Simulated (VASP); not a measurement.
# GaN (P6_3mc) in VASP: further runs, part 2 of 2

VASP 6.6.1.

## 4. Single point, LDA

This run uses another cell than the first one, of 11.05 Å³/atom.

INCAR reads:

```
SYSTEM = GaN
ALGO     = Normal         ! electronic algorithm
EDIFF    = 1E-6           ! SCF threshold, eV
ENCUT    = 600            ! plane-wave cutoff, eV
GGA      = CA             ! functional
GGA_COMPAT= .FALSE.      
ISIF     = 2              ! what is computed and relaxed
ISMEAR   = 0              ! smearing method
LASPH    = .TRUE.         ! aspherical terms in the spheres
LCHARG   = .FALSE.        ! write CHGCAR
LREAL    = .FALSE.        ! projectors in reciprocal space
LWAVE    = .FALSE.        ! write WAVECAR
NBANDS   = 26             ! bands
NELM     = 120            ! most SCF steps
PREC     = Accurate       ! precision mode
SIGMA    = 0.02           ! smearing width, eV
```

KPOINTS reads:

```
k-points
0
G
  12 12 6
  0 0 0
```

POSCAR reads:

```
GaN
1.0
    3.1516476681      0.0000000000      0.0000000000
   -1.5758238340      2.7294069443      0.0000000000
    0.0000000000      0.0000000000      5.1383218565
Ga N
2 2
Direct
    0.3333333333      0.6666666667      0.0003010955
    0.6666666667      0.3333333333      0.5003010955
    0.3333333333      0.6666666667      0.3766989045
    0.6666666667      0.3333333333      0.8766989045
```

Potentials or basis: VASP PAW LDA potentials, release 64 (Ga_d, N).

On the command line:

```bash
$ cat potpaw_LDA.64/Ga_d/POTCAR potpaw_LDA.64/N/POTCAR > POTCAR
$ mpirun -np 1 vasp_std > vasp.out
```

OUTCAR:

```text
SYSTEM = GaN
   EDIFF = 1E-6
   ENCUT = 600
   GGA = CA
   ISIF = 2
   ISMEAR = 0
   LASPH = .TRUE.
   LREAL = .FALSE.
   NELM = 120
   PREC = Accurate

 ion  position               nearest neighbor table
   1  0.333  0.667  0.000-   4 1.93   4 1.93   4 1.93   3 1.93
   2  0.667  0.333  0.500-   3 1.93   3 1.93   3 1.93   4 1.93
   3  0.333  0.667  0.377-   2 1.93   2 1.93   2 1.93   1 1.93
   4  0.667  0.333  0.877-   1 1.93   1 1.93   1 1.93   2 1.93

  LATTYP: Found a hexagonal cell.
 ALAT       =     3.1516476681
 C/A-ratio  =     1.6303604964

  Lattice vectors:

 A1 = (   3.1516476681,   0.0000000000,   0.0000000000)
 A2 = (  -1.5758238340,   2.7294069443,   0.0000000000)
 A3 = (   0.0000000000,   0.0000000000,   5.1383218565)

Analysis of symmetry for initial positions (statically):
=====================================================================
 Subroutine PRICEL returns:
 Original cell was already a primitive cell.

 Routine SETGRP: Setting up the symmetry group for a
 hexagonal supercell.

 Subroutine GETGRP returns: Found 12 space group operations
 (whereof  6 operations were pure point group operations)
 out of a pool of 24 trial point group operations.

The static configuration has the point symmetry C_3v.
 The point group associated with its full space group is C_6v.

Analysis of symmetry for dynamics (positions and initial velocities):
=====================================================================
 Subroutine PRICEL returns:
 Original cell was already a primitive cell.

 Routine SETGRP: Setting up the symmetry group for a
 hexagonal supercell.

 Subroutine GETGRP returns: Found 12 space group operations
 (whereof  6 operations were pure point group operations)
 out of a pool of 24 trial point group operations.

The dynamic configuration has the point symmetry C_3v.
 The point group associated with its full space group is C_6v.

 Subroutine INISYM returns: Found 12 space group operations
 (whereof  6 operations are pure point group operations),
 and found     1 'primitive' translations

----------------------------------------------------------------------------------------

                                     Primitive cell

  volume of cell :      44.2005

  direct lattice vectors                    reciprocal lattice vectors
     3.151647668  0.000000000  0.000000000     0.317294351  0.183189979  0.000000000
    -1.575823834  2.729406944  0.000000000     0.000000000  0.366379957  0.000000000
     0.000000000  0.000000000  5.138321857     0.000000000  0.000000000  0.194616069

  length of vectors
     3.151647668  3.151647668  5.138321857     0.366379957  0.366379957  0.194616069

  position of ions in fractional coordinates (direct lattice)
     0.333333333  0.666666667  0.000301095
     0.666666667  0.333333333  0.500301095
     0.333333333  0.666666667  0.376698905
     0.666666667  0.333333333  0.876698905

  ion indices of the primitive-cell ions
   primitive index   ion index
                 1           1
                 2           2
                 3           3
                 4           4

----------------------------------------------------------------------------------------

 KPOINTS: k-points

Automatic generation of k-mesh.
 Grid dimensions read from file:
 generate k-points for:   12   12    6

 Generating k-lattice:

  Cartesian coordinates                     Fractional coordinates (reciprocal lattice)
     0.026441196  0.015265832  0.000000000     0.083333333  0.000000000  0.000000000
     0.000000000  0.030531663  0.000000000     0.000000000  0.083333333  0.000000000
     0.000000000  0.000000000  0.032436011     0.000000000  0.000000000  0.166666667

  Length of vectors
     0.030531663  0.030531663  0.032436011

  Shift w.r.t. Gamma in fractional coordinates (k-lattice)
     0.000000000  0.000000000  0.000000000

 Subroutine IBZKPT returns following result:
 ===========================================

 Found     76 irreducible k-points:

 Following reciprocal coordinates:
            Coordinates               Weight
  0.000000  0.000000  0.000000      1.000000
  0.083333 -0.000000  0.000000      6.000000
  0.166667 -0.000000  0.000000      6.000000
  0.250000 -0.000000  0.000000      6.000000
  0.333333  0.000000  0.000000      6.000000
  0.416667 -0.000000  0.000000      6.000000
[... 16 lines left out ...]
  0.250000 -0.000000  0.166667     12.000000
  0.333333  0.000000  0.166667     12.000000
 [... further k-points ...]
   k-points           NKPTS =     76   k-points in BZ     NKDIM =     76   number of bands    NBANDS=     26
   number of dos      NEDOS =    301   number of ions     NIONS =      4
   total plane-waves  NPLWV =  32928
   dimension x,y,z NGX =    28 NGY =   28 NGZ =   42
   dimension x,y,z NGXF=    56 NGYF=   56 NGZF=   84
   ions per type =               2   2
   NGX,Y,Z   is equivalent  to a cutoff of  14.77, 14.77, 13.59 a.u.
   NGXF,Y,Z  is equivalent  to a cutoff of  29.54, 29.54, 27.18 a.u.
 SYSTEM =  GaN
   PREC   = accura    normal or accurate (medium, high low for compatibility)
   ISTART =      0    job   : 0-new  1-cont  2-samecut
   ICHARG =      2    charge: 1-file 2-atom 10-const
   ISPIN  =      1    spin polarized calculation?
   LNONCOLLINEAR =      F non collinear calculations
   LSORBIT =      F    spin-orbit coupling
   LASPH  =      T    aspherical Exc in radial PAW
   ENCUT  =  600.0 eV  44.10 Ry    6.64 a.u.   6.29  6.29 10.26*2*pi/ulx,y,z
   NELM   =    120;   NELMIN=  2; NELMDL= -5     # of ELM steps
   EDIFF  = 0.1E-05   stopping-criterion for ELM
   LREAL  =      F    real-space projection
   EDIFFG = 0.1E-04   stopping-criterion for IOM
   NSW    =      0    number of steps for IOM
   IBRION =     -1    ionic relax: 0-MD 1-quasi-New 2-CG
   NFREE  =      0    steps in history (QN), initial steepest desc. (CG)
   ISIF   =      2    stress and relaxation
   ISYM   =      2    0-nonsym 1-usesym 2-fastsym
   POTIM  = 0.5000    time-step for ionic-motion
   TEBEG  =    0.0;   TEEND  =   0.0 temperature during run
   PSTRESS=    0.0 pullay stress
   NELECT =      36.0000    total number of electrons
   NUPDOWN=      -1.0000    fix difference up-down
   EMIN   =  10.00;   EMAX   =-10.00  energy-range for DOS
   EFERMI =   0.00;   METHOD = LEGACY
   ISMEAR =     0;   SIGMA  =   0.02  broadening in eV -4-tet -1-fermi 0-gaus
   EFERMI_NEDOS =   21; number of points for ismear=-14 and -15
   IALGO  =     38    algorithm
   IMIX   =      4    mixing-type and parameters
     AMIX     =   0.40;   BMIX     =  1.00
     AMIX_MAG =   1.60;   BMIX_MAG =  1.00
  volume/ion in A,a.u.               =      11.05        74.57
  Fermi-wavevector in a.u.,A,eV,Ry     =   1.528856  2.889119 31.802266  2.337401
  Thomas-Fermi vector in A             =   2.636557
   LORBIT       =      0    0 simple, 1 ext, 2 COOP (PROOUT), +10 PAW based schemes
   GGA     = CA    functional components
   LHFCALC =     F    Hartree Fock is set to
   AEXX    =    0.0000 exact exchange contribution
   IVDW    =     0    specifies the selected vdW correction
   LEPSILON=     F    determine dielectric tensor
   LRPA    =     F    only Hartree local field effects (RPA)
 non-spin polarized calculation
 Gauss-broadening in eV      SIGMA  =   0.02
  energy-cutoff  :      600.00
  volume of cell :       44.20
 maximum number of plane-waves:      1496
 NGX is ok and might be reduce to    28

 number of electron      35.9999987 magnetization

 Free energy of the ion-electron system (eV)
  ---------------------------------------------------
  ext. energy  EPLUGINS =         0.00000000
  ---------------------------------------------------
  free energy    TOTEN  =       -27.91046181 eV

  energy without entropy =      -27.91046181  energy(sigma->0) =      -27.91046181

 E-fermi :   5.5221     XC(G=0): -12.2993

 val. band max:        5.4420497754   @ k =   0.0000   0.0000   0.0000
 cond. band min:       7.5878716084   @ k =   0.0000   0.0000   0.0000
 fundamental gap:      2.1458218330
 Fermi energy:         5.5221421191

 k-point     1 :       0.0000    0.0000    0.0000
  band No.  band energies     occupation
      1     -10.7021      2.00000
      2      -9.7206      2.00000
      3      -8.1460      2.00000
      4      -8.1287      2.00000
      5      -8.1287      2.00000
      6      -8.0616      2.00000
[... 685 lines left out ...]
     25      16.8064      0.00000
     26      18.6496      0.00000

 [... further k-points ...]

------------------------ aborting loop because EDIFF is reached ----------------------------------------

  FORCE on cell =-STRESS in cart. coord.  units (eV):
  Direction    XX          YY          ZZ          XY          YZ          ZX
  --------------------------------------------------------------------------------------
  -------------------------------------------------------------------------------------
  Total        0.2797442      0.2797442      0.2741046      0.0000000      0.0000000      0.0000000
  in kB       10.1401518     10.1401518      9.9357261      0.0000000      0.0000000      0.0000000
  external PRESSURE =      10.0720099 kB  Pullay stress =       0.0000000 kB

 VOLUME and BASIS-vectors are now :
 -----------------------------------------------------------------------------
  energy-cutoff  :      600.00
  volume of cell :       44.20
      direct lattice vectors                 reciprocal lattice vectors
     3.151647668  0.000000000  0.000000000     0.317294351  0.183189979  0.000000000
    -1.575823834  2.729406944  0.000000000     0.000000000  0.366379957  0.000000000
     0.000000000  0.000000000  5.138321857     0.000000000  0.000000000  0.194616069

 POSITION                                       TOTAL-FORCE (eV/Angst)
 -----------------------------------------------------------------------------------
     -0.00000      1.81960      0.00155         0.000000     -0.000000      0.001278
      1.57582      0.90980      2.57071        -0.000000      0.000000      0.001278
     -0.00000      1.81960      1.93560         0.000000      0.000000     -0.001278
      1.57582      0.90980      4.50476         0.000000     -0.000000     -0.001278
 -----------------------------------------------------------------------------------
    total drift:                               -0.000000     -0.000000      0.000635

  FREE ENERGIE OF THE ION-ELECTRON SYSTEM (eV)
  ---------------------------------------------------
  free  energy   TOTEN  =       -27.9104618059 eV

  energy  without entropy=      -27.9104618059  energy(sigma->0) =      -27.91046181
```

Run time: 2.2 min. Hardware: 1 thread of Intel Xeon 8481C, shared host; peak memory 0.21 GiB.

What came out:

```
Free energy            : -27.9105 eV
Pressure               : 1.0 GPa
Band gap on the k mesh : 2.15 eV
```
